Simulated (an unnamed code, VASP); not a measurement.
**Two plane-wave programs on GaN**

```
Ga N
1.0
     0.00000    2.23838    2.23838
     2.23838    0.00000    2.23838
     2.23838    2.23838    0.00000
Ga N
1 1
Direct
  0.00000 0.00000 0.00000
  0.25000 0.25000 0.25000
```

Alike in both runs: task single point; functional BHLYP; k mesh 5 × 5 × 5; occupations fermi-dirac, width 0.05 eV; no spin polarisation.

|  | VASP | unnamed code |
| --- | --- | --- |
| version | VASP 6.6.1 | unnamed code |
| potentials or method | VASP PAW PBE potentials, release 64 (Ga_d, N_h) | unnamed-code PAW |
| plane-wave cutoff (eV) | 1000 | 420 |
| valence electrons in the cell | 18 | 18 |

```tsv
	VASP	unnamed code	unnamed code less VASP
gap on the k mesh at the Fermi level (eV)	6.17	6.11	-0.064
least direct gap on the mesh (eV)	6.17	6.11	-0.064
```

VASP's potentials were made for PBE, not for BHLYP.

The k mesh is coarse, so the values compare programs but aren't converged. Noted on the unnamed code's run: odd divisions of the mesh miss points on the zone boundary, where band edges often lie, so the gap on the mesh can be too wide.

Run times:

|  | VASP | unnamed code |
| --- | --- | --- |
| wall time | not given | 6.8 s |
| run on | 1 core | 2 threads |
| processor | Intel Xeon 6975P-C (Granite Rapids) | Arm Neoverse V2 |
| launch command | `mpirun -np 1 vasp_std > vasp.out` | `dft run input.yaml --threads 2 --pin off --max-ram 5632MiB --backend cpu --events-out ev --progress --plain --runs-dir out` |

Each run was timed once on a host shared with other jobs, which can slow it. A run may also have computed things that aren't shown. The unnamed code was a development build. These times show the scale of the cost.
